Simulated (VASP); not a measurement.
Re:

```xyz
1
Lattice="2.5141 0.0000 0.0000 0.0000 2.5141 0.0000 0.0000 0.0000 2.5141" Properties=species:S:1:pos:R:3 pbc="T T T"
Re    0.0000    0.0000    0.0000
```

This isn't the form of Re at room conditions, which is hcp.

- Program: VASP 6.6.1
- Task: relaxation of cell and atoms
- Functional: PBEsol
- Potentials or basis: VASP PAW PBE potentials, release 64 (Re)
- Cutoff: 600 eV
- k mesh: 12 × 12 × 12
- Occupations: fermi-dirac, width 0.1 eV
- Spin: no spin polarisation

At the start: pressure 14.0 GPa; volume 15.89 Å³/atom.

Problem. Where does the relaxation end?

Solution. Over 4 steps the energy falls by 30.7 meV/atom and the volume is 16.62 Å³/atom (+4.6 %); space group Pm-3m (No. 221, to 0.1 Å) before and after.

Step by step:
| step | energy change (eV) | largest force (eV/Å) | pressure (GPa) | volume (Å³) |
| --- | --- | --- | --- | --- |
| 1 | 0.0000 | 0.0000 | 14.03 | 15.89 |
| 2 | 0.2646 | 0.0000 | -30.65 | 19.31 |
| 3 | -0.0306 | 0.0000 | -0.80 | 16.67 |
| 4 | -0.0307 | 0.0000 | -0.04 | 16.62 |

Final structure:
```
Re
1.0
     2.55213    0.00000    0.00000
     0.00000    2.55213    0.00000
     0.00000    0.00000    2.55213
Re
1
Direct
  0.00000 0.00000 0.00000
```

Caveat: the PAW data sets were made with another functional, which shifts forces and pressure a little.

Time and hardware: the PBEsol cell relaxation behind this took 38 s of wall time on one MPI rank of Intel Xeon 8481C. Command: `mpirun -np 1 vasp_std > vasp.out`. The host was shared with other jobs.
